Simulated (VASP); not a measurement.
A run of VASP 6.6.1:

The input INCAR:

```
PREC = Accurate
ENCUT = 500
EDIFF = 1E-6
ISMEAR = -1
SIGMA = 0.15
LREAL = F
LASPH = T
NELM = 120
ALGO = Normal
ISIF = 2
LWAVE = F
LCHARG = T
GGA = PE
LELF = T
LVHAR = T
NBANDS = 54
GGA_COMPAT = F
```

KPOINTS

```
Automatic mesh
0
Gamma
  12 12 4
```

File POSCAR:

```
Ti2SnS
1.0
    3.5059663629      0.0000000000      0.0000000000
   -1.7529831815      3.0362559351      0.0000000000
    0.0000000000      0.0000000000     13.4664854832
Ti Sn S
4 2 2
Direct
    0.6666666667      0.3333333333      0.9067246406
    0.3333333333      0.6666666667      0.0932753594
    0.3333333333      0.6666666667      0.4067246406
    0.6666666667      0.3333333333      0.5932753594
    0.6666666667      0.3333333333      0.2500000000
    0.3333333333      0.6666666667      0.7500000000
    0.0000000000      0.0000000000      0.0000000000
    0.0000000000      0.0000000000      0.5000000000
```

Potentials or basis: VASP PAW PBE potentials, release 64 (Ti_sv, Sn_d, S).

Launch:

```sh
$ cat potpaw_PBE.64/Ti_sv/POTCAR potpaw_PBE.64/Sn_d/POTCAR potpaw_PBE.64/S/POTCAR > POTCAR
$ mpirun -np 1 vasp_std > vasp.out
```

Hardware: 1 thread of Oxide Virtual Turin-like Processor, with other jobs on the host.

Task: Estimate the wall time of this run.

Result: It took 11 min on 1 thread of Oxide Virtual Turin-like Processor (shared host), peak memory 0.45 GiB. Counts: scf iterations 15, k points 57.
